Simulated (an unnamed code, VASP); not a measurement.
ZrS2 in VASP and in the unnamed code

```
Zr S
1.0
     0.00000    0.00000   -5.88676
    -3.62737    6.28279    0.00000
     7.25474    0.00000    0.00000
Zr S
4 8
Direct
  0.00000 0.50000 0.50000
  0.00000 0.00000 0.50000
  0.00000 0.50000 0.00000
  0.00000 0.00000 0.00000
  0.24684 0.16667 0.33333
  0.24684 0.66667 0.33333
  0.24684 0.16667 0.83333
  0.24684 0.66667 0.83333
  0.75316 0.33333 0.16667
  0.75316 0.83333 0.16667
  0.75316 0.33333 0.66667
  0.75316 0.83333 0.66667
```

Alike in both runs: task relaxation of cell and atoms; functional PBEsol; k mesh 6 × 6 × 6; occupations gaussian, width 0.02 eV; no spin polarisation.

|  | VASP | unnamed code |
| --- | --- | --- |
| version | VASP 6.6.1 | unnamed code |
| potentials or method | VASP PAW PBE potentials, release 64 (Zr_sv, S) | scalar-relativistic, plane waves, PAW |
| plane-wave cutoff (eV) | 500 | 420 |
| valence electrons in the cell | 96 | 96 |

|  | VASP | unnamed code | unnamed code less VASP |
| --- | --- | --- | --- |
| gap on the k mesh at the Fermi level, each at its own relaxed structure (eV) | 0.77 | 0.77 | -0.002 |
| relaxed volume (Å³/atom) | 22.39 | 22.36 | -0.025 |
| relaxed length of the cell vector where the two differ most in proportion (Å) | 5.890 | 5.887 | -0.0032 |

VASP's potentials were made for PBE, not for PBEsol.

Wall times: PBEsol cell relaxation in the unnamed code, 40 s on 2 threads of Arm Neoverse V1. The times give a sense of scale, and aren't a controlled comparison. The hosts were shared, and the unnamed code was a development build.
